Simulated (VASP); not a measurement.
# PaS2 (Fm-3m) in VASP: a series of runs

Runs on PaS2. Level: PBE. Tasks: single point.

Everything below comes from runs of VASP 6.6.1. Logs are shortened: lines on timing, memory, paths and dates and some standing lists are left out, and cuts for length are marked.

### Step 1. The cell of the first run

The structure is cubic, space group Fm-3m (No. 225). The conventional cell has a = 6.860 Å, b = 6.860 Å, c = 6.860 Å, α = 90.00°, β = 90.00°, γ = 90.00°. Pa (site symmetry m-3m) has 8 S at 2.97 Å within 3.9 Å. Within 3.9 Å of S (site symmetry -43m) lie 4 Pa at 2.97 Å and 6 S at 3.43 Å.

### Step 2. Single point, PBE, collinear spin

Input file INCAR:

```
SYSTEM = PaS2
ALGO = Normal ; EDIFF = 1E-6
ENCUT = 520 ; GGA = PE
ISIF = 2 ; ISMEAR = 0
ISPIN = 2 ; LASPH = .True.
LCHARG = .False. ; LMAXMIX = 6
LORBIT = 11 ; LREAL = .False.
LWAVE = .False. ; MAGMOM = 1 0 0
NBANDS = 24 ; NELM = 150
PREC = Accurate ; SIGMA = 0.05
```

Input file KPOINTS:

```
k-points
0
Gamma
  10 10 10
  0 0 0
```

Input file POSCAR:

```
PaS2
1.0
    0.0000000000      3.4299937101      3.4299937101
    3.4299937101      0.0000000000      3.4299937101
    3.4299937101      3.4299937101      0.0000000000
Pa S
1 2
Direct
    0.0000000000      0.0000000000      0.0000000000
    0.2500000000      0.2500000000      0.2500000000
    0.7500000000      0.7500000000      0.7500000000
```

Potentials or basis: VASP PAW PBE potentials, release 64 (Pa, S).

Command:

```
> cat potpaw_PBE.64/Pa/POTCAR potpaw_PBE.64/S/POTCAR > POTCAR
> mpirun -np 1 vasp_std > vasp.out
```

OUTCAR:

```text
SYSTEM = PaS2
   EDIFF = 1E-6
   ENCUT = 520
   GGA = PE
   ISIF = 2
   ISMEAR = 0
   ISPIN = 2
   LASPH = .True.
   LORBIT = 11
   LREAL = .False.
   NELM = 150
   PREC = Accurate

 ion  position               nearest neighbor table
   1  0.000  0.000  0.000-   3 2.97   3 2.97   3 2.97   2 2.97   3 2.97   2 2.97   2 2.97   2 2.97

   2  0.250  0.250  0.250-   1 2.97   1 2.97   1 2.97   1 2.97
   3  0.750  0.750  0.750-   1 2.97   1 2.97   1 2.97   1 2.97

  LATTYP: Found a face centered cubic cell.
 ALAT       =     6.8599874202

  Lattice vectors:

 A1 = (   0.0000000000,   3.4299937101,   3.4299937101)
 A2 = (   3.4299937101,   0.0000000000,   3.4299937101)
 A3 = (   3.4299937101,   3.4299937101,   0.0000000000)

Analysis of symmetry for initial positions (statically):
=====================================================================
 Subroutine PRICEL returns:
 Original cell was already a primitive cell.

 Routine SETGRP: Setting up the symmetry group for a
 face centered cubic supercell.

 Subroutine GETGRP returns: Found 48 space group operations
 (whereof 48 operations were pure point group operations)
 out of a pool of 48 trial point group operations.

The static configuration has the point symmetry O_h .

Analysis of symmetry for dynamics (positions and initial velocities):
=====================================================================
 Subroutine PRICEL returns:
 Original cell was already a primitive cell.

 Routine SETGRP: Setting up the symmetry group for a
 face centered cubic supercell.

 Subroutine GETGRP returns: Found 48 space group operations
 (whereof 48 operations were pure point group operations)
 out of a pool of 48 trial point group operations.

The dynamic configuration has the point symmetry O_h .

Analysis of structural, dynamic, and magnetic symmetry:
=====================================================================
 Subroutine PRICEL returns:
 Original cell was already a primitive cell.

 Routine SETGRP: Setting up the symmetry group for a
 face centered cubic supercell.

 Subroutine GETGRP returns: Found 48 space group operations
 (whereof 48 operations were pure point group operations)
 out of a pool of 48 trial point group operations.

The overall configuration has the point symmetry O_h .

 Subroutine INISYM returns: Found 48 space group operations
 (whereof 48 operations are pure point group operations),
 and found     1 'primitive' translations

----------------------------------------------------------------------------------------

                                     Primitive cell

  volume of cell :      80.7068

  direct lattice vectors                    reciprocal lattice vectors
     0.000000000  3.429993710  3.429993710    -0.145772862  0.145772862  0.145772862
     3.429993710  0.000000000  3.429993710     0.145772862 -0.145772862  0.145772862
     3.429993710  3.429993710  0.000000000     0.145772862  0.145772862 -0.145772862

  length of vectors
     4.850743624  4.850743624  4.850743624     0.252486003  0.252486003  0.252486003

  position of ions in fractional coordinates (direct lattice)
     0.000000000  0.000000000  0.000000000
     0.250000000  0.250000000  0.250000000
     0.750000000  0.750000000  0.750000000

  ion indices of the primitive-cell ions
   primitive index   ion index
                 1           1
                 2           2
                 3           3

----------------------------------------------------------------------------------------

 KPOINTS: k-points

Automatic generation of k-mesh.
 Grid dimensions read from file:
 generate k-points for:   10   10   10

 Generating k-lattice:

  Cartesian coordinates                     Fractional coordinates (reciprocal lattice)
    -0.014577286  0.014577286  0.014577286     0.100000000  0.000000000  0.000000000
     0.014577286 -0.014577286  0.014577286     0.000000000  0.100000000  0.000000000
     0.014577286  0.014577286 -0.014577286     0.000000000  0.000000000  0.100000000

  Length of vectors
     0.025248600  0.025248600  0.025248600

  Shift w.r.t. Gamma in fractional coordinates (k-lattice)
     0.000000000  0.000000000  0.000000000

 Subroutine IBZKPT returns following result:
 ===========================================

 Found     47 irreducible k-points:

 Following reciprocal coordinates:
            Coordinates               Weight
  0.000000  0.000000  0.000000      1.000000
  0.100000  0.000000  0.000000      8.000000
  0.200000  0.000000  0.000000      8.000000
  0.300000  0.000000  0.000000      8.000000
  0.400000  0.000000  0.000000      8.000000
  0.500000  0.000000  0.000000      4.000000
[... 16 lines left out ...]
  0.300000  0.300000  0.000000      6.000000
  0.400000  0.300000  0.000000     24.000000
 [... further k-points ...]
   k-points           NKPTS =     47   k-points in BZ     NKDIM =     47   number of bands    NBANDS=     24
   number of dos      NEDOS =    301   number of ions     NIONS =      3
   total plane-waves  NPLWV =  46656
   dimension x,y,z NGX =    36 NGY =   36 NGZ =   36
   dimension x,y,z NGXF=    72 NGYF=   72 NGZF=   72
   ions per type =               1   2
   NGX,Y,Z   is equivalent  to a cutoff of  12.34, 12.34, 12.34 a.u.
   NGXF,Y,Z  is equivalent  to a cutoff of  24.68, 24.68, 24.68 a.u.
 SYSTEM =  PaS2
   PREC   = accura    normal or accurate (medium, high low for compatibility)
   ISTART =      0    job   : 0-new  1-cont  2-samecut
   ICHARG =      2    charge: 1-file 2-atom 10-const
   ISPIN  =      2    spin polarized calculation?
   LNONCOLLINEAR =      F non collinear calculations
   LSORBIT =      F    spin-orbit coupling
   LASPH  =      T    aspherical Exc in radial PAW
   ENCUT  =  520.0 eV  38.22 Ry    6.18 a.u.   9.02  9.02  9.02*2*pi/ulx,y,z
   NELM   =    150;   NELMIN=  2; NELMDL= -5     # of ELM steps
   EDIFF  = 0.1E-05   stopping-criterion for ELM
   LREAL  =      F    real-space projection
   EDIFFG = 0.1E-04   stopping-criterion for IOM
   NSW    =      0    number of steps for IOM
   IBRION =     -1    ionic relax: 0-MD 1-quasi-New 2-CG
   NFREE  =      0    steps in history (QN), initial steepest desc. (CG)
   ISIF   =      2    stress and relaxation
   ISYM   =      2    0-nonsym 1-usesym 2-fastsym
   POTIM  = 0.5000    time-step for ionic-motion
   TEBEG  =    0.0;   TEEND  =   0.0 temperature during run
   PSTRESS=    0.0 pullay stress
   NELECT =      25.0000    total number of electrons
   NUPDOWN=      -1.0000    fix difference up-down
   EMIN   =  10.00;   EMAX   =-10.00  energy-range for DOS
[... 5 lines left out ...]
     AMIX     =   0.40;   BMIX     =  1.00
     AMIX_MAG =   1.60;   BMIX_MAG =  1.00
  volume/ion in A,a.u.               =      26.90       181.55
  Fermi-wavevector in a.u.,A,eV,Ry     =   1.107690  2.093230 16.694033  1.226977
  Thomas-Fermi vector in A             =   2.244207
   LORBIT       =     11    0 simple, 1 ext, 2 COOP (PROOUT), +10 PAW based schemes
   GGA     = PE    functional components
   LHFCALC =     F    Hartree Fock is set to
   AEXX    =    0.0000 exact exchange contribution
   IVDW    =     0    specifies the selected vdW correction
   LEPSILON=     F    determine dielectric tensor
   LRPA    =     F    only Hartree local field effects (RPA)
 spin polarized calculation
 Gauss-broadening in eV      SIGMA  =   0.05
  energy-cutoff  :      520.00
  volume of cell :       80.71
 maximum number of plane-waves:      2200
   NGX = 17   NGY = 17   NGZ = 17

 number of electron      25.0000002 magnetization       1.0000000

 Free energy of the ion-electron system (eV)
  ---------------------------------------------------
  ext. energy  EPLUGINS =         0.00000000
  ---------------------------------------------------
  free energy    TOTEN  =       -22.09700934 eV

  energy without entropy =      -22.08650752  energy(sigma->0) =      -22.09175843

 E-fermi :   6.5121     XC(G=0):  -9.4528

 val. band max:        6.5113619084   @ k =  -0.4000   0.4000   0.0000
 cond. band min:       6.5121611894   @ k =   0.5000   0.4000   0.0000
 fundamental gap:      0.0007992809
 Fermi energy:         6.5120872328

 spin component 1

 k-point     1 :       0.0000    0.0000    0.0000
  band No.  band energies     occupation
      1     -36.5900      1.00000
      2     -12.9226      1.00000
      3     -12.9226      1.00000
      4     -12.9226      1.00000
      5      -7.2035      1.00000
      6      -5.4532      1.00000
[... 16 lines left out ...]
     23      12.4378      0.00000
     24      12.4378      0.00000
[... 598 lines left out ...]
      2     -13.1585      1.00000
      3     -12.9848      1.00000
      4     -12.9739      1.00000
      5      -6.1541      1.00000
      6      -6.0085      1.00000
[... 16 lines left out ...]
     23      10.4907      0.00000
     24      10.7704      0.00000

 [... further k-points ...]

 spin component 2

 k-point     1 :       0.0000    0.0000    0.0000
  band No.  band energies     occupation
      1     -35.9869      1.00000
      2     -12.4847      1.00000
      3     -12.4847      1.00000
      4     -12.4847      1.00000
      5      -7.2316      1.00000
      6      -5.5080      1.00000
[... 16 lines left out ...]
     23      12.5842      0.00000
     24      12.5842      0.00000
[... 598 lines left out ...]
      2     -12.7478      1.00000
      3     -12.5519      1.00000
      4     -12.5397      1.00000
      5      -6.1664      1.00000
      6      -6.0523      1.00000
[... 16 lines left out ...]
     23      10.6568      0.00000
     24      10.9288      0.00000

 [... further k-points ...]

------------------------ aborting loop because EDIFF is reached ----------------------------------------

  FORCE on cell =-STRESS in cart. coord.  units (eV):
  Direction    XX          YY          ZZ          XY          YZ          ZX
  --------------------------------------------------------------------------------------
  -------------------------------------------------------------------------------------
  Total       -5.2215404     -5.2215404     -5.2215404      0.0000000      0.0000000      0.0000000
  in kB     -103.6571491   -103.6571491   -103.6571491      0.0000000      0.0000000      0.0000000
  external PRESSURE =    -103.6571491 kB  Pullay stress =       0.0000000 kB

 VOLUME and BASIS-vectors are now :
 -----------------------------------------------------------------------------
  energy-cutoff  :      520.00
  volume of cell :       80.71
      direct lattice vectors                 reciprocal lattice vectors
     0.000000000  3.429993710  3.429993710    -0.145772862  0.145772862  0.145772862
     3.429993710  0.000000000  3.429993710     0.145772862 -0.145772862  0.145772862
     3.429993710  3.429993710  0.000000000     0.145772862  0.145772862 -0.145772862

 POSITION                                       TOTAL-FORCE (eV/Angst)
 -----------------------------------------------------------------------------------
      0.00000      0.00000      0.00000        -0.000000     -0.000000     -0.000000
      1.71500      1.71500      1.71500         0.000000      0.000000      0.000000
      5.14499      5.14499      5.14499        -0.000000     -0.000000     -0.000000
 -----------------------------------------------------------------------------------
    total drift:                                0.000000      0.000000      0.000000

  FREE ENERGIE OF THE ION-ELECTRON SYSTEM (eV)
  ---------------------------------------------------
  free  energy   TOTEN  =       -22.0970093375 eV

  energy  without entropy=      -22.0865075175  energy(sigma->0) =      -22.09175843

 total charge

# of ion       s       p       d       f       tot
--------------------------------------------------
    1        2.111   5.851   0.761   1.516  10.239
    2        1.331   2.390   0.000   0.000   3.721
    3        1.331   2.390   0.000   0.000   3.721
--------------------------------------------------
tot          4.773  10.631   0.761   1.516  17.681

 magnetization (x)

# of ion       s       p       d       f       tot
--------------------------------------------------
    1        0.014   0.013   0.034   0.961   1.023
    2       -0.003  -0.043   0.000   0.000  -0.046
    3       -0.003  -0.043   0.000   0.000  -0.046
--------------------------------------------------
tot          0.008  -0.073   0.034   0.961   0.930
```

Run time: 2.6 min. Hardware: 1 thread of Intel Xeon Platinum 8488C (Sapphire Rapids), shared host; peak memory 0.34 GiB.

Results:

- Free energy: -22.0970 eV
- Pressure: -10.4 GPa
- Band gap on the k mesh: zero (filled and empty bands overlap)
- Net moment: 1.00 μB per cell
- Site moments: Pa +1.02; S -0.05 μB
- Valence electrons inside the program's atomic spheres: Pa 10.24; S 3.72

Levels at points of the mesh, in eV from the Fermi level:
Spin up:
```csv
k point,band 9,band 10,band 11,band 12,band 13,band 14,band 15,band 16,band 17,band 18
"(0.00, 0.00, 0.00)",-4.98,-2.14,-2.14,-2.14,0.29,0.29,0.29,0.47,0.76,0.76
"(0.50, 0.00, 0.00)",-3.66,-3.34,-2.90,-2.90,-0.21,0.06,0.06,0.30,0.68,0.68
"(0.50, 0.50, 0.00)",-3.83,-2.34,-2.34,-1.99,-0.10,-0.02,-0.02,0.15,0.50,0.50
```
Spin down:
```csv
k point,band 9,band 10,band 11,band 12,band 13,band 14,band 15,band 16
"(0.00, 0.00, 0.00)",-4.96,-2.03,-2.03,-2.03,0.76,0.76,0.76,1.02
"(0.50, 0.00, 0.00)",-3.62,-3.31,-2.85,-2.85,0.41,0.64,0.64,0.77
"(0.50, 0.50, 0.00)",-3.81,-2.32,-2.32,-1.87,0.32,0.65,0.65,0.88
```

Caveat: the cell stands under tension; spin-orbit coupling is left out, which moves the levels of the heavy elements.

[end of part 1 of 2]

The gap in the log of VASP goes by the Fermi energy; the results here count the filled bands.